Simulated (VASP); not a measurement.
**HgS: single point with PBE**

HgS:

```
Hg S
1.0
     4.03138    0.00000    0.00000
    -2.01569    3.49128    0.00000
     0.00000    0.00000    9.23570
Hg S
3 3
Direct
  0.71980 0.00000 0.66667
  0.00000 0.71980 0.33333
  0.28020 0.28020 0.00000
  0.48890 0.00000 0.16667
  0.00000 0.48890 0.83333
  0.51110 0.51110 0.50000
```

```
Program             : VASP 6.6.1
Task                : single point
Functional          : PBE
Potentials or basis : VASP PAW PBE potentials, release 64 (Hg, S)
Cutoff              : 500 eV
k mesh              : 5 × 5 × 2
Occupations         : gaussian, width 0.01 eV
Spin                : no spin polarisation
```

The pressure is 12.5 GPa, the largest force is 1.277 eV/Å and the band gap on the k mesh is 1.74 eV (least direct gap 1.76 eV).

Forces on the atoms (eV/Å):
```
Hg  -0.083  0.000  0.000
Hg   0.042 -0.072  0.000
Hg   0.042  0.072  0.000
S    1.277  0.000  0.000
S   -0.639  1.106  0.000
S   -0.639 -1.106  0.000
```

Stress tensor (GPa, compression positive):
```
11.55  0.00  0.00
 0.00 11.55  0.00
 0.00  0.00 14.44
```

Levels at points of the mesh, in eV from the valence-band top:
```tsv
k point	band 25	band 26	band 27	band 28	band 29	band 30
(0.00, 0.00, 0.00)	-0.42	-0.02	-0.02	1.74	3.45	3.45
(0.00, 0.00, 0.50)	-0.13	0.00	0.00	2.70	2.70	2.85
```

It took 44 s on 1 thread of Intel(R) Xeon(R) Platinum 8124M CPU @ 3.00GHz (Skylake/Cascade Lake), with other jobs on the host, peak memory 0.24 GiB.

Caveat: the cell stands under pressure; spin-orbit coupling is left out, which moves the levels of the heavy elements; an odd mesh through Γ misses points on the zone boundary, where band edges can lie; forces of over 1 eV/Å act on the atoms, so gaps and moduli don't describe the material at rest.
